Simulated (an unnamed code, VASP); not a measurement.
One calculation of SF6, two programs

```
S F
1.0
     5.47220    0.00000    0.00000
    -1.82407    5.15924    0.00000
     0.00000    0.00000   25.62803
S F
1 6
Direct
  0.84796 0.64898 0.65441
  0.70905 0.74036 0.60656
  0.98558 0.55853 0.70193
  0.58855 0.41072 0.66488
  0.10687 0.88716 0.64344
  0.75001 0.82547 0.69310
  0.94554 0.47255 0.61538
```

Alike in both runs: task single point; functional PBE; dispersion D3(BJ); k mesh 4 × 4 × 1; occupations gaussian, width 0.1 eV; no spin polarisation.

|  | VASP | unnamed code |
| --- | --- | --- |
| version | VASP 6.6.1 | unnamed code |
| potentials or method | VASP PAW PBE potentials, release 64 (S, F_h) | scalar-relativistic, plane waves, PAW |
| plane-wave cutoff (eV) | 1010 | 420 |
| valence electrons in the cell | 48 | 48 |

|  | VASP | unnamed code | unnamed code less VASP |
| --- | --- | --- | --- |
| gap on the k mesh at the Fermi level (eV) | 6.27 | 6.27 | -0.004 |
| rms of the force components (eV/Å) | 0.170 | 0.124 | -0.0457 |

Atom by atom the forces differ by 0.067 eV/Å (rms over components).

Run times:

|  | VASP | unnamed code |
| --- | --- | --- |
| wall time | not given | 4.6 s |
| run on | 1 core | 4 threads |
| processor | Intel Xeon Platinum 8559C (Emerald Rapids) | Arm Neoverse V2 |
| launch command | `mpirun -np 1 vasp_std > vasp.out` | `dft run input.yaml --threads 4 --pin off --max-ram 10240MiB --backend cpu --events-out ev --progress --plain --runs-dir out` |

Each time is that of a single run on a host shared with other jobs, which can slow it. A time includes anything else that the run computed. The unnamed code was a development build. These times show the scale of the cost.
